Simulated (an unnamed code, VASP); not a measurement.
One calculation of Ge, two programs

Contents of INCAR:

```
  PREC = Accurate
  ENCUT = 600
  EDIFF = 1E-7
  ISMEAR = 0
  SIGMA = 0.1
  LREAL = False
  LASPH = True
  NELM = 100
  ALGO = Normal
  ISIF = 3
  LWAVE = False
  LCHARG = False
  GGA = PE
  IBRION = 2
  NSW = 90
  EDIFFG = -0.04
```

The input KPOINTS:

```
regular mesh
0
Gamma
  8 8 4
```

POSCAR

```
Ge
1.0
    1.3396956300     -2.2760108000      0.0000000000
    1.3396956300      2.2760108000      0.0000000000
    0.0000000000      0.0000000000      3.9196112300
Ge
1
Direct
    0.5000000000      0.5000000000      0.0000000000
```

Input for the unnamed code:

```yaml
crystal:
  lattice:
    - [1.33969563, -2.2760108, 0.0]
    - [1.33969563, 2.2760108, 0.0]
    - [0.0, 0.0, 3.91961123]
  atoms:
    - { symbol: Ge, position: [0.5, 0.5, 0.0] }
basis:
  ecutwfc: 420
kpoints:
  mp_grid: { grid: [8, 8, 4] }
hamiltonian:
  xc: pbe
scf:
  occupations: { method: gaussian, width: 0.1 }
  lower_state_search: "off"
output:
  forces: true
  stress: true
  eigenvalues: true
relax:
  adjacent_minimum: "off"
  f_tol: 0.04
  max_steps: 70
  cell: { stress_tol: 0.4 }
```

Alike in both runs: task relaxation of cell and atoms; functional PBE; k mesh 8 × 8 × 4; occupations gaussian, width 0.1 eV; no spin polarisation.

|  | VASP | unnamed code |
| --- | --- | --- |
| version | VASP 6.6.1 | unnamed code |
| potentials or method | VASP PAW PBE potentials, release 64 (Ge_d), cutoff 600 eV | scalar-relativistic, plane waves, PAW |
| valence electrons in the cell | 14 | 14 |

The unnamed code gave:

```
gap on the k mesh at the Fermi level, each at its own relaxed structure (eV) : none
relaxed volume (Å³/atom)                                                     : 19.82
relaxed cell length with the largest relative difference (Å)                 : 3.010
```

Problem. Estimate VASP's values.

Solution. gap on the k mesh at the Fermi level, each at its own relaxed structure (eV): none; relaxed volume (Å³/atom): 19.83; relaxed cell length with the largest relative difference (Å): 3.010.

A gap of «none» marks a metal or a gap that the smearing closes.

The k mesh is coarse, so the values compare programs but aren't converged. Noted on VASP's run: the volume moved by over 15 %.

Cost of the runs:

|  | unnamed code | VASP |
| --- | --- | --- |
| wall time | 15 s | not given |
| run on | 1 thread | 1 core |
| processor | Arm Neoverse V2 | Intel Xeon Platinum 8488C (Sapphire Rapids) |
| launch command | `dft run input.yaml --threads 1 --pin off --max-ram 2560MiB --backend cpu --events-out ev --progress --plain --runs-dir out` | `mpirun -np 1 vasp_std > vasp.out` |

Each run was timed once on a shared host, so it is rough. The unnamed code's time covers its whole relaxation, of 16 steps. The unnamed code was a development build. These times show the scale of the cost.
